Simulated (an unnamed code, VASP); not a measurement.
**ZnSe: VASP beside the unnamed code**

The input INCAR:

```
  ALGO = Normal
  EDIFF = 1E-6
  ENCUT = 520
  ISIF = 2
  ISMEAR = 0
  LASPH = True
  LCHARG = True
  LELF = True
  LREAL = False
  LVHAR = True
  LWAVE = False
  NBANDS = 26
  NELM = 100
  PREC = Accurate
  SIGMA = 0.05
```

KPOINTS

```
k-points
0
Gamma
  8 8 6
```

The input POSCAR:

```
ZnSe
1.0
    3.9227000000      0.0000000000      0.0000000000
    0.0000000000      3.9227000000      0.0000000000
    0.0000000000      0.0000000000      5.5715000000
Zn Se
2 2
Direct
    0.0000000000      0.0000000000      0.0000000000
    0.5000000000      0.5000000000      0.0000000000
    0.0000000000      0.5000000000      0.2797006019
    0.5000000000      0.0000000000      0.7202993981
```

Input for the unnamed code:

```yaml
crystal:
  lattice:
    - [3.9227, 0.0, 0.0]
    - [0.0, 3.9227, 0.0]
    - [0.0, 0.0, 5.5715]
  atoms:
    - { symbol: Zn, position: [0.0, 0.0, 0.0] }
    - { symbol: Zn, position: [0.5, 0.5, 0.0] }
    - { symbol: Se, position: [0.0, 0.5, 0.2797006019] }
    - { symbol: Se, position: [0.5, 0.0, 0.7202993981] }
basis:
  ecutwfc: 520.0
kpoints:
  mp_grid: { grid: [8, 8, 6] }
hamiltonian:
  xc: lda
  pseudopotentials: { kind: paw, paw: { folder: soft_1 } }
scf:
  occupations: { method: gaussian, width: 0.05 }
output:
  forces: true
  stress: true
  eigenvalues: true
```

Alike in both runs: task single point; functional LDA; k mesh 8 × 8 × 6; occupations gaussian, width 0.05 eV; no spin polarisation.

|  | VASP | unnamed code |
| --- | --- | --- |
| version | VASP 6.6.1 | unnamed code |
| potentials or method | VASP PAW LDA potentials, release 64 (Zn, Se), cutoff 520 eV | scalar-relativistic, plane waves, PAW |
| valence electrons in the cell | 36 | 56 |

The unnamed code gave:

| Quantity | Value |
| --- | --- |
| gap on the k mesh at the Fermi level (eV) | 1.41 |
| least direct gap on the mesh (eV) | 1.41 |
| pressure (GPa) | -1.8 |
| traceless stress, the component that is largest in VASP (GPa) | -2.02 |
| rms of the force components (eV/Å) | 0.239 |

What did VASP give for the same quantities?

gap on the k mesh at the Fermi level (eV): 1.44; least direct gap on the mesh (eV): 1.44; pressure (GPa): -1.4; traceless stress, the component that is largest in VASP (GPa): -2.03; rms of the force components (eV/Å): 0.214.

LDA's correlation is that of Perdew and Zunger in VASP and of Perdew and Wang (1992) in the unnamed code. Atom by atom the forces differ by 0.025 eV/Å (rms over components). VASP's potentials hold 36 valence electrons a cell and the unnamed code's 56, so a difference there can come from the potentials and not from the codes.

How long it took:

|  | VASP | unnamed code |
| --- | --- | --- |
| wall time | not given | 31 s |
| run on | 1 core | 1 thread |
| processor | Intel Xeon Platinum 8124M (Skylake/Cascade Lake) | Arm Neoverse N1 |
| launch command | `mpirun -np 1 vasp_std > vasp.out` | `dft run input.yaml --threads 1 --pin off --max-ram 2048MiB --backend cpu --events-out ev --progress --plain --runs-dir out` |

Each time is that of a single run on a shared host, so it is rough. A time includes anything else that the run computed. The unnamed code was a development build.
